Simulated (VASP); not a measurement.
Here is a VASP 6.6.1 calculation.

The input INCAR:

```
SYSTEM = ZnF2
ALGO = Normal ; EDIFF = 1E-6
ENCUT = 520 ; GGA = PS
ISIF = 2 ; ISMEAR = 0
LASPH = .True. ; LCHARG = .False.
LREAL = .False. ; LWAVE = .False.
NBANDS = 35 ; NELM = 100
PREC = Accurate ; SIGMA = 0.05
```

The input KPOINTS:

```
k-points
0
Gamma
  6 6 8
  0 0 0
```

Contents of POSCAR:

```
ZnF2
1.0
    4.8507754322     -0.2925092305     -0.4674123107
   -0.2925092305      4.7758800600      0.4666207845
   -0.3100028101      0.3094778445      3.0010897172
Zn F
2 4
Direct
   -0.0010252303      0.0000396460     -0.0015579748
    0.4980443929      0.4999889748      0.4984702394
    0.3034595869      0.3003501488     -0.0051924265
    0.2000643550      0.8056827071      0.5033956988
    0.6962140516      0.6966012590      0.0027863976
    0.8032428438      0.1973372643      0.5020980655
```

Potentials or basis: VASP PAW PBE potentials, release 64 (Zn, F).

Launch:

```sh
$ cat potpaw_PBE.64/Zn/POTCAR potpaw_PBE.64/F/POTCAR > POTCAR
$ mpirun -np 1 vasp_std > vasp.out
```

Question: Predict the pressure.

Answer: 11.9 GPa.

Question: What does it give for the largest force?

Answer: 2.189 eV/Å.

Question: Estimate the band gap on the k mesh.

Answer: 2.87 eV (least direct gap 3.10 eV).

Forces in eV/Å, atoms in the order of the input:
```
Zn   0.153 -0.240  0.290
Zn   0.015  0.007 -0.030
F    0.492  0.492  0.064
F    0.826 -0.891  1.272
F   -0.410 -0.425 -0.009
F   -1.076  1.057 -1.586
```

Caveat: the cell stands under pressure; the PAW data sets were made with another functional, which shifts forces and pressure a little. A k mesh can miss the band edges.

Run time: the PBEsol single point behind this (6 atoms in its input) took 2.4 min (wall time) on one MPI rank of Intel Xeon 6975P-C (Granite Rapids). The host was shared with other jobs, which can slow a run.
